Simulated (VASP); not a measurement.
Here is a VASP 6.6.1 calculation.

INCAR

```
SYSTEM = BeH2
PREC = Accurate ; ENCUT = 600
EDIFF = 1E-6 ; ISMEAR = 0
SIGMA = 0.05 ; LREAL = .FALSE.
LASPH = .TRUE. ; NELM = 120
ALGO = Normal ; ISIF = 2
LWAVE = .FALSE. ; LCHARG = .FALSE.
GGA = CA ; NBANDS = 9
GGA_COMPAT = .FALSE.
```

The input KPOINTS:

```
Automatic mesh
0
G
  8 8 8
  0 0 0
```

File POSCAR:

```
BeH2
1.0
    0.0000000000      2.1408147982      2.1408147982
    2.1408147982      0.0000000000      2.1408147982
    2.1408147982      2.1408147982      0.0000000000
Be H
1 2
Direct
    0.0000000000      0.0000000000      0.0000000000
    0.2500000000      0.2500000000      0.2500000000
    0.7500000000      0.7500000000      0.7500000000
```

Potentials or basis: VASP PAW LDA potentials, release 64 (Be, H).

Run with:

```sh
$ cat potpaw_LDA.64/Be/POTCAR potpaw_LDA.64/H/POTCAR > POTCAR
$ mpirun -np 1 vasp_std > vasp.out
```

What does it give for the band gap on the k mesh?

Zero (bands 2 and 3 overlap by 4.05 eV).

Estimate the pressure.

-17.4 GPa.

Caveat: the cell stands under tension.

The LDA single point behind this (3 atoms in its input) took 4.2 s on one MPI rank of Intel Xeon 8481C. The host was shared with other jobs, which can slow a run.
